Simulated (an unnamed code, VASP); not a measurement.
Sb2As: VASP beside the unnamed code

```
Sb As
1.0
     1.99448    1.15151    5.82888
    -1.99448    1.15151    5.82888
     0.00000   -2.30303    5.82888
Sb As
2 1
Direct
  0.22820 0.22820 0.22820
  0.44122 0.44122 0.44122
  0.99728 0.99728 0.99728
```

Alike in both runs: functional PBE; k mesh 12 × 12 × 12; occupations gaussian, width 0.1 eV; no spin polarisation.

The unnamed code relaxed the structure, and its values are those at the end. VASP's run is a single point on that final structure, the one shown.

|  | VASP | unnamed code |
| --- | --- | --- |
| version | VASP 6.6.1 | unnamed code |
| potentials or method | VASP PAW PBE potentials, release 64 (Sb, As) | scalar-relativistic, plane waves, PAW |
| plane-wave cutoff (eV) | 520 | 420 |
| valence electrons in the cell | 15 | 45 |

|  | VASP | unnamed code | unnamed code less VASP |
| --- | --- | --- | --- |
| gap on the k mesh at the Fermi level (eV) | none | none | - |
| pressure (GPa) | -0.1 | 0.0 | +0.04 |
| rms of the force components (eV/Å) | 0.004 | 0.002 | -0.0019 |

A gap of «none» marks a metal or a gap that the smearing closes. VASP's potentials hold 15 valence electrons a cell and the unnamed code's 45, so a difference there can come from the potentials and not from the codes.

Spin-orbit coupling is off throughout.

Time and hardware:

|  | VASP | unnamed code |
| --- | --- | --- |
| wall time | not given | 74 s |
| run on | 1 core | 1 thread |
| processor | Intel Xeon 8259CL | Intel Xeon 6975P-C (Granite Rapids) |
| launch command | `mpirun -np 1 vasp_std > vasp.out` | `dft run input.yaml --threads 1 --pin off --max-ram 2560MiB --backend cpu --events-out ev --progress --plain --runs-dir out` |

Each run was timed once on a shared host, so it is rough. The unnamed code's time covers its whole relaxation, of 4 steps. The unnamed code was a development build. These times show the scale of the cost.
